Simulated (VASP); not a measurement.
A run of VASP 6.6.1 is set up as follows.

POSCAR

```
Co
1.0
    2.3166035957      0.0000000000      0.0000000000
   -1.1583017979      2.0062375644      0.0000000000
    0.0000000000      0.0000000000      7.5489775590
Co
4
Direct
    0.0000000000      0.0000000000      1.0000000000
    0.0000000000      0.0000000000      0.5000000000
    0.3333333333      0.6666666667      0.2500000000
    0.6666666667      0.3333333333      0.7500000000
```

INCAR.step1

```
SYSTEM = Co
PREC     = Accurate       ! precision mode
ENCUT    = 520            ! plane-wave cutoff, eV
ISMEAR   = -1             ! smearing method
SIGMA    = 0.1            ! smearing width, eV
LREAL    = .FALSE.        ! projectors in reciprocal space
LASPH    = .TRUE.         ! aspherical terms in the spheres
NELM     = 100            ! most SCF steps
NBANDS   = 26             ! bands
GGA      = PE             ! functional
ALGO     = Normal         ! electronic algorithm
EDIFF    = 1E-4           ! SCF threshold, eV
LWAVE    = .TRUE.         ! write WAVECAR
LCHARG   = .FALSE.        ! write CHGCAR
```

INCAR.step2

```
SYSTEM = Co
PREC     = Accurate       ! precision mode
ENCUT    = 520            ! plane-wave cutoff, eV
EDIFF    = 1E-6           ! SCF threshold, eV
ISMEAR   = -1             ! smearing method
SIGMA    = 0.1            ! smearing width, eV
LREAL    = .FALSE.        ! projectors in reciprocal space
LASPH    = .TRUE.         ! aspherical terms in the spheres
NELM     = 100            ! most SCF steps
ALGO     = Normal         ! electronic algorithm
ISIF     = 2              ! what is computed and relaxed
LWAVE    = .FALSE.        ! write WAVECAR
LCHARG   = .FALSE.        ! write CHGCAR
METAGGA  = R2SCAN         ! meta-GGA
LMIXTAU  = .TRUE.       
NBANDS   = 26             ! bands
ISTART   = 1
```

The input KPOINTS:

```
Automatic mesh
0
G
  17 17 5
  0 0 0
```

Potentials or basis: VASP PAW PBE potentials, release 64 (Co).

Run with:

```console
$ cat potpaw_PBE.64/Co/POTCAR > POTCAR
$ cp INCAR.step1 INCAR
$ mpirun -np 1 vasp_std > vasp.out
$ cp INCAR.step2 INCAR
$ mpirun -np 1 vasp_std > vasp.out
```

(1) Estimate the band gap on the k mesh.

(2) Estimate the pressure.

Results:

(1) zero (bands 18 and 19 overlap by 1.37 eV).

(2) 48.8 GPa.

Caveat: the cell stands under pressure; the PAW data sets were made with another functional, which shifts forces and pressure a little; the run has no spin polarisation.

Run time: the r2SCAN single point behind this (4 atoms in its input) took 7.5 min of wall time on one MPI rank of Intel Xeon 8259CL. The host was shared with other jobs.
